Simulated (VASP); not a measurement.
# HfN4C7H20 in VASP: notebook

HfN4C7H20 is run at these levels: PBE; tasks: single point.

All numbers are computed with VASP 6.6.1; they aren't measurements. Logs are shortened: lines on timing, memory, paths and dates and some standing lists are left out, and cuts for length are marked.

**1. The cell of the first run**

The cell holds a molecule in a box, 32 atoms: a = 17.000 Å, b = 17.000 Å, c = 17.000 Å, α = 90.00°, β = 90.00°, γ = 90.00°.

**2. Single point, PBE**

INCAR reads:

```
SYSTEM = HfH20C7N4
ALGO = Normal ; EDIFF = 1E-6
ENCUT = 520 ; GGA = PE
GGA_COMPAT = .False. ; ISIF = 2
ISMEAR = 0 ; LASPH = .True.
LCHARG = .False. ; LREAL = Auto
LWAVE = .False. ; NBANDS = 61
NELM = 120 ; NELMDL = -8
PREC = Accurate ; SIGMA = 0.02
```

KPOINTS reads:

```
k-points
0
Gamma
  1 1 1
  0 0 0
```

POSCAR reads:

```
HfH20C7N4
1.0
   17.0000000000      0.0000000000      0.0000000000
    0.0000000000     17.0000000000      0.0000000000
    0.0000000000      0.0000000000     17.0000000000
Hf N C H
1 4 7 20
Direct
    0.4854381320      0.4879179464      0.5142280999
    0.5579397561      0.5620569132      0.5760933846
    0.5543388760      0.4159583786      0.4460545868
    0.4143963843      0.5502041243      0.4404220404
    0.4170725837      0.4196250898      0.5847782033
    0.6136122592      0.5251370948      0.6295529991
    0.5637559781      0.6470807605      0.5774123673
    0.5362170175      0.3349179985      0.4257013705
    0.6307873670      0.4393913258      0.4156678177
    0.4058424518      0.5499219025      0.3555804033
    0.3610698259      0.6053857250      0.4783852382
    0.3729304261      0.3845799030      0.6326927806
    0.6094985043      0.4604427771      0.6263737871
    0.6751451402      0.5410976663      0.6153393637
    0.6029325734      0.5420025988      0.6915311523
    0.6232403511      0.6674564871      0.5601816419
    0.5213875282      0.6735990937      0.5364150687
    0.5519550604      0.6713536849      0.6367459441
    0.4792845732      0.3172624886      0.4506379443
    0.5333726646      0.3263839799      0.3611586360
    0.5814218864      0.2937010956      0.4482842634
    0.6785443589      0.4010634119      0.4380575029
    0.6328670339      0.4361508582      0.3506203562
    0.6447678998      0.5001915446      0.4327449811
    0.4468268850      0.5076813208      0.3290396540
    0.3454474219      0.5334084550      0.3376213061
    0.4178678087      0.6085994568      0.3299548357
    0.3716282749      0.6667368703      0.4591914205
    0.2987446857      0.5914373305      0.4657527007
    0.3681013138      0.6038650845      0.5429247306
    0.3386788909      0.4156343216      0.6788907708
    0.3648860970      0.3197543212      0.6319646384
```

Potentials or basis: VASP PAW PBE potentials, release 64 (Hf_pv, N, C, H).

Command:

```bash
> cat potpaw_PBE.64/Hf_pv/POTCAR potpaw_PBE.64/N/POTCAR potpaw_PBE.64/C/POTCAR potpaw_PBE.64/H/POTCAR > POTCAR
> mpirun -np 1 vasp_gam > vasp.out
```

OUTCAR:

```text
SYSTEM = HfH20C7N4
   EDIFF = 1E-6
   ENCUT = 520
   GGA = PE
   ISIF = 2
   ISMEAR = 0
   LASPH = .True.
   LREAL = Auto
   NELM = 120
   NELMDL = -8
   PREC = Accurate

 ion  position               nearest neighbor table
   1  0.485  0.488  0.514-   5 2.03   4 2.04   3 2.05   2 2.05  11 2.97
   2  0.558  0.562  0.576-   7 1.45   6 1.45   1 2.05
   3  0.554  0.416  0.446-   8 1.45   9 1.45   1 2.05
   4  0.414  0.550  0.440-  10 1.45  11 1.46   1 2.04
   5  0.417  0.420  0.585-  12 1.26   1 2.03
   6  0.614  0.525  0.630-  13 1.10  15 1.11  14 1.11   2 1.45
   7  0.564  0.647  0.577-  17 1.10  18 1.11  16 1.11   2 1.45
   8  0.536  0.335  0.426-  19 1.10  20 1.11  21 1.11   3 1.45
   9  0.631  0.439  0.416-  24 1.10  23 1.11  22 1.11   3 1.45
  10  0.406  0.550  0.356-  25 1.10  26 1.11  27 1.11   4 1.45
  11  0.361  0.605  0.478-  30 1.10  29 1.11  28 1.11   4 1.46   1 2.97
  12  0.373  0.385  0.633-  32 1.11  31 1.11   5 1.26
  13  0.609  0.460  0.626-   6 1.10
  14  0.675  0.541  0.615-   6 1.11
  15  0.603  0.542  0.692-   6 1.11
  16  0.623  0.667  0.560-   7 1.11
  17  0.521  0.674  0.536-   7 1.10
  18  0.552  0.671  0.637-   7 1.11
[... 12 lines left out ...]
  31  0.339  0.416  0.679-  12 1.11
  32  0.365  0.320  0.632-  12 1.11

  LATTYP: Found a simple cubic cell.
 ALAT       =    17.0000000000

  Lattice vectors:

 A1 = (  17.0000000000,   0.0000000000,   0.0000000000)
 A2 = (   0.0000000000,  17.0000000000,   0.0000000000)
 A3 = (   0.0000000000,   0.0000000000,  17.0000000000)

Analysis of symmetry for initial positions (statically):
=====================================================================
 Subroutine PRICEL returns:
 Original cell was already a primitive cell.

 Routine SETGRP: Setting up the symmetry group for a
 simple cubic supercell.

 Subroutine GETGRP returns: Found  1 space group operations
 (whereof  1 operations were pure point group operations)
 out of a pool of 48 trial point group operations.

The static configuration has the point symmetry C_1 .

Analysis of symmetry for dynamics (positions and initial velocities):
=====================================================================
 Subroutine PRICEL returns:
 Original cell was already a primitive cell.

 Routine SETGRP: Setting up the symmetry group for a
 simple cubic supercell.

 Subroutine GETGRP returns: Found  1 space group operations
 (whereof  1 operations were pure point group operations)
 out of a pool of 48 trial point group operations.

The dynamic configuration has the point symmetry C_1 .

 Subroutine INISYM returns: Found  1 space group operations
 (whereof  1 operations are pure point group operations),
 and found     1 'primitive' translations

----------------------------------------------------------------------------------------

                                     Primitive cell

  volume of cell :    4913.0000

  direct lattice vectors                    reciprocal lattice vectors
    17.000000000  0.000000000  0.000000000     0.058823529  0.000000000  0.000000000
     0.000000000 17.000000000  0.000000000     0.000000000  0.058823529  0.000000000
     0.000000000  0.000000000 17.000000000     0.000000000  0.000000000  0.058823529

  length of vectors
    17.000000000 17.000000000 17.000000000     0.058823529  0.058823529  0.058823529

  position of ions in fractional coordinates (direct lattice)
     0.485438132  0.487917946  0.514228100
     0.557939756  0.562056913  0.576093385
     0.554338876  0.415958379  0.446054587
     0.414396384  0.550204124  0.440422040
     0.417072584  0.419625090  0.584778203
     0.613612259  0.525137095  0.629552999
[... 24 lines left out ...]
     0.338678891  0.415634322  0.678890771
     0.364886097  0.319754321  0.631964638

  ion indices of the primitive-cell ions
   primitive index   ion index
                 1           1
                 2           2
                 3           3
                 4           4
                 5           5
                 6           6
[... 24 lines left out ...]
                31          31
                32          32

----------------------------------------------------------------------------------------

 KPOINTS: k-points

Automatic generation of k-mesh.
 Grid dimensions read from file:
 generate k-points for:    1    1    1

 Generating k-lattice:

  Cartesian coordinates                     Fractional coordinates (reciprocal lattice)
     0.058823529  0.000000000  0.000000000     1.000000000  0.000000000  0.000000000
     0.000000000  0.058823529  0.000000000     0.000000000  1.000000000  0.000000000
     0.000000000  0.000000000  0.058823529     0.000000000  0.000000000  1.000000000

  Length of vectors
     0.058823529  0.058823529  0.058823529

  Shift w.r.t. Gamma in fractional coordinates (k-lattice)
     0.000000000  0.000000000  0.000000000

 Subroutine IBZKPT returns following result:
 ===========================================

 Found      1 irreducible k-points:

 Following reciprocal coordinates:
            Coordinates               Weight
  0.000000  0.000000  0.000000      1.000000
   k-points           NKPTS =      1   k-points in BZ     NKDIM =      1   number of bands    NBANDS=     61
   number of dos      NEDOS =    301   number of ions     NIONS =     32
   total plane-waves  NPLWV = ******
   dimension x,y,z NGX =   126 NGY =  126 NGZ =  126
   dimension x,y,z NGXF=   252 NGYF=  252 NGZF=  252
   ions per type =               1   4   7  20
   NGX,Y,Z   is equivalent  to a cutoff of  12.32, 12.32, 12.32 a.u.
   NGXF,Y,Z  is equivalent  to a cutoff of  24.64, 24.64, 24.64 a.u.
 SYSTEM =  HfH20C7N4
   PREC   = accura    normal or accurate (medium, high low for compatibility)
   ISTART =      0    job   : 0-new  1-cont  2-samecut
   ICHARG =      2    charge: 1-file 2-atom 10-const
   ISPIN  =      1    spin polarized calculation?
   LNONCOLLINEAR =      F non collinear calculations
   LSORBIT =      F    spin-orbit coupling
   LASPH  =      T    aspherical Exc in radial PAW
   ENCUT  =  520.0 eV  38.22 Ry    6.18 a.u.  31.61 31.61 31.61*2*pi/ulx,y,z
   NELM   =    120;   NELMIN=  2; NELMDL= -8     # of ELM steps
   EDIFF  = 0.1E-05   stopping-criterion for ELM
   LREAL  =      T    real-space projection
   EDIFFG = 0.1E-04   stopping-criterion for IOM
   NSW    =      0    number of steps for IOM
   IBRION =     -1    ionic relax: 0-MD 1-quasi-New 2-CG
   NFREE  =      0    steps in history (QN), initial steepest desc. (CG)
   ISIF   =      2    stress and relaxation
   ISYM   =      2    0-nonsym 1-usesym 2-fastsym
   POTIM  = 0.5000    time-step for ionic-motion
   TEBEG  =    0.0;   TEEND  =   0.0 temperature during run
   PSTRESS=    0.0 pullay stress
   NELECT =      78.0000    total number of electrons
   NUPDOWN=      -1.0000    fix difference up-down
   EMIN   =  10.00;   EMAX   =-10.00  energy-range for DOS
   EFERMI =   0.00;   METHOD = LEGACY
   ISMEAR =     0;   SIGMA  =   0.02  broadening in eV -4-tet -1-fermi 0-gaus
   EFERMI_NEDOS =   21; number of points for ismear=-14 and -15
   IALGO  =     38    algorithm
   IMIX   =      4    mixing-type and parameters
     AMIX     =   0.40;   BMIX     =  1.00
     AMIX_MAG =   1.60;   BMIX_MAG =  1.00
  volume/ion in A,a.u.               =     153.53      1036.08
  Fermi-wavevector in a.u.,A,eV,Ry     =   0.411457  0.777540  2.303420  0.169297
  Thomas-Fermi vector in A             =   1.367779
   LORBIT       =      0    0 simple, 1 ext, 2 COOP (PROOUT), +10 PAW based schemes
   GGA     = PE    functional components
   LHFCALC =     F    Hartree Fock is set to
   AEXX    =    0.0000 exact exchange contribution
   IVDW    =     0    specifies the selected vdW correction
   LEPSILON=     F    determine dielectric tensor
   LRPA    =     F    only Hartree local field effects (RPA)
 non-spin polarized calculation
 Gauss-broadening in eV      SIGMA  =   0.02
  energy-cutoff  :      520.00
  volume of cell :     4913.00
 maximum number of plane-waves:     66154
 NGX is ok and might be reduce to   126
   NGX = 63   NGY = 63   NGZ = 63

 number of electron      77.9999996 magnetization

 Free energy of the ion-electron system (eV)
  ---------------------------------------------------
  ext. energy  EPLUGINS =         0.00000000
  ---------------------------------------------------
  free energy    TOTEN  =      -181.17654317 eV

  energy without entropy =     -181.17654317  energy(sigma->0) =     -181.17654317

 E-fermi :  -4.1245     XC(G=0):  -0.7874

 val. band max:       -4.3245067566   @ k =   0.0000   0.0000   0.0000
 cond. band min:      -1.8389449377   @ k =   0.0000   0.0000   0.0000
 fundamental gap:      2.4855618188
 Fermi energy:        -4.1244688991

 k-point     1 :       0.0000    0.0000    0.0000
  band No.  band energies     occupation
      1     -33.9619      2.00000
      2     -33.9117      2.00000
      3     -33.8754      2.00000
      4     -21.5122      2.00000
      5     -21.3767      2.00000
      6     -21.2377      2.00000
[... 43 lines left out ...]
     50       0.4912      0.00000
     51       0.5473      0.00000
 [bands above 51 left out]

------------------------ aborting loop because EDIFF is reached ----------------------------------------

  FORCE on cell =-STRESS in cart. coord.  units (eV):
  Direction    XX          YY          ZZ          XY          YZ          ZX
  --------------------------------------------------------------------------------------
  -------------------------------------------------------------------------------------
  Total       -0.3143977     -0.2120485     -0.2755812      0.0491467     -0.0525945     -0.0945011
  in kB       -0.1025282     -0.0691511     -0.0898697      0.0160272     -0.0171516     -0.0308177
  external PRESSURE =      -0.0871830 kB  Pullay stress =       0.0000000 kB

 VOLUME and BASIS-vectors are now :
 -----------------------------------------------------------------------------
  energy-cutoff  :      520.00
  volume of cell :     4913.00
      direct lattice vectors                 reciprocal lattice vectors
    17.000000000  0.000000000  0.000000000     0.058823529  0.000000000  0.000000000
     0.000000000 17.000000000  0.000000000     0.000000000  0.058823529  0.000000000
     0.000000000  0.000000000 17.000000000     0.000000000  0.000000000  0.058823529

 POSITION                                       TOTAL-FORCE (eV/Angst)
 -----------------------------------------------------------------------------------
      8.25245      8.29461      8.74188         0.015183      0.002792     -0.010012
      9.48498      9.55497      9.79359        -0.078279     -0.062756     -0.066788
      9.42376      7.07129      7.58293        -0.072886      0.070030      0.066007
      7.04474      9.35347      7.48717         0.067439     -0.067408      0.062895
      7.09023      7.13363      9.94123         0.097348      0.086969     -0.097446
     10.43141      8.92733     10.70240         0.011103     -0.018500      0.015089
[... 24 lines left out ...]
      5.75754      7.06578     11.54114        -0.002804      0.002243      0.010968
      6.20306      5.43582     10.74340        -0.002747     -0.019892      0.006230
 -----------------------------------------------------------------------------------
    total drift:                               -0.003738      0.011725     -0.003259

  FREE ENERGIE OF THE ION-ELECTRON SYSTEM (eV)
  ---------------------------------------------------
  free  energy   TOTEN  =      -181.1765431736 eV

  energy  without entropy=     -181.1765431736  energy(sigma->0) =     -181.17654317
```

Run time: 18 min. Hardware: 1 thread of Intel Xeon Platinum 8259CL at 2.50GHz (Skylake/Cascade Lake), shared host; peak memory 3 GiB.

Results:

| Item | Value |
| --- | --- |
| Free energy | -181.1765 eV |
| Largest force | 0.163 eV/Å |
| Gap between the frontier levels | 2.49 eV |

Forces on the atoms (eV/Å):
```
Hf   0.015  0.003 -0.010
N   -0.078 -0.063 -0.067
N   -0.073  0.070  0.066
N    0.067 -0.067  0.063
N    0.097  0.087 -0.097
C    0.011 -0.018  0.015
C   -0.012  0.025 -0.012
C   -0.023 -0.027 -0.005
C    0.021  0.012 -0.007
C    0.009  0.008 -0.033
C   -0.007  0.018  0.023
C   -0.053 -0.029  0.043
H   -0.004 -0.031  0.002
H    0.032  0.008 -0.008
H   -0.002  0.005  0.030
H    0.013  0.008 -0.003
H   -0.008  0.007 -0.009
H   -0.002  0.008  0.016
H   -0.018 -0.008  0.007
H    0.000 -0.005 -0.019
H    0.012 -0.017  0.006
H    0.019 -0.013  0.007
H    0.003  0.000 -0.020
H    0.007  0.024  0.005
H    0.013 -0.012 -0.010
H   -0.020 -0.006 -0.007
H    0.004  0.017 -0.011
H    0.003  0.020 -0.001
H   -0.021 -0.006 -0.003
H    0.002  0.001  0.025
H   -0.003  0.002  0.011
H   -0.003 -0.020  0.006
```

Caveat: spin-orbit coupling is left out, which moves the levels of the heavy elements.

**3. Single point, PBE**

INCAR reads:

```
ALGO     = Normal         # electronic algorithm
EDIFF    = 1E-6           # SCF threshold, eV
ENCUT    = 520            # plane-wave cutoff, eV
GGA      = PE             # functional
GGA_COMPAT= False        
ISIF     = 2              # what is computed and relaxed
ISMEAR   = 0              # smearing method
LASPH    = True           # aspherical terms in the spheres
LCHARG   = False          # write CHGCAR
LREAL    = Auto         
LWAVE    = False          # write WAVECAR
NBANDS   = 61             # bands
NELM     = 120            # most SCF steps
NELMDL   = -8           
PREC     = Accurate       # precision mode
SIGMA    = 0.02           # smearing width, eV
```

KPOINTS reads:

```
k-points
0
Gamma
  1 1 1
```

POSCAR is that of step 2.

Potentials or basis: VASP PAW PBE potentials, release 64 (Hf_pv, N, C, H).

Command:

```bash
> cat potpaw_PBE.64/Hf_pv/POTCAR potpaw_PBE.64/N/POTCAR potpaw_PBE.64/C/POTCAR potpaw_PBE.64/H/POTCAR > POTCAR
> mpirun -np 1 vasp_gam > vasp.out
```

It took 21 min on 1 thread of Intel Xeon Platinum 8259CL at 2.50GHz (Skylake/Cascade Lake), shared host; peak memory 3 GiB.

It converged, with:

- Free energy: -181.1765 eV
- Largest force: 0.163 eV/Å
- Gap between the frontier levels: 2.49 eV

Forces on the atoms (eV/Å):
```
Hf   0.015  0.003 -0.010
N   -0.078 -0.063 -0.067
N   -0.073  0.070  0.066
N    0.067 -0.067  0.063
N    0.097  0.087 -0.097
C    0.011 -0.018  0.015
C   -0.012  0.025 -0.012
C   -0.023 -0.027 -0.005
C    0.021  0.012 -0.007
C    0.009  0.008 -0.033
C   -0.007  0.018  0.023
C   -0.053 -0.029  0.043
H   -0.004 -0.031  0.002
H    0.032  0.008 -0.008
H   -0.002  0.005  0.030
H    0.013  0.008 -0.003
H   -0.008  0.007 -0.009
H   -0.002  0.008  0.016
H   -0.018 -0.008  0.007
H    0.000 -0.005 -0.019
H    0.012 -0.017  0.006
H    0.019 -0.013  0.007
H    0.003  0.000 -0.020
H    0.007  0.024  0.005
H    0.013 -0.012 -0.010
H   -0.020 -0.006 -0.007
H    0.004  0.017 -0.011
H    0.003  0.020 -0.001
H   -0.021 -0.006 -0.003
H    0.002  0.001  0.025
H   -0.003  0.002  0.011
H   -0.003 -0.020  0.006
```

Levels at points of the mesh, in eV from the valence-band top:
```tsv
k point	band 37	band 38	band 39	band 40	band 41	band 42
(0.00, 0.00, 0.00)	-0.44	-0.15	0.00	2.49	3.79	4.03
```

Caveat: spin-orbit coupling is left out, which moves the levels of the heavy elements.
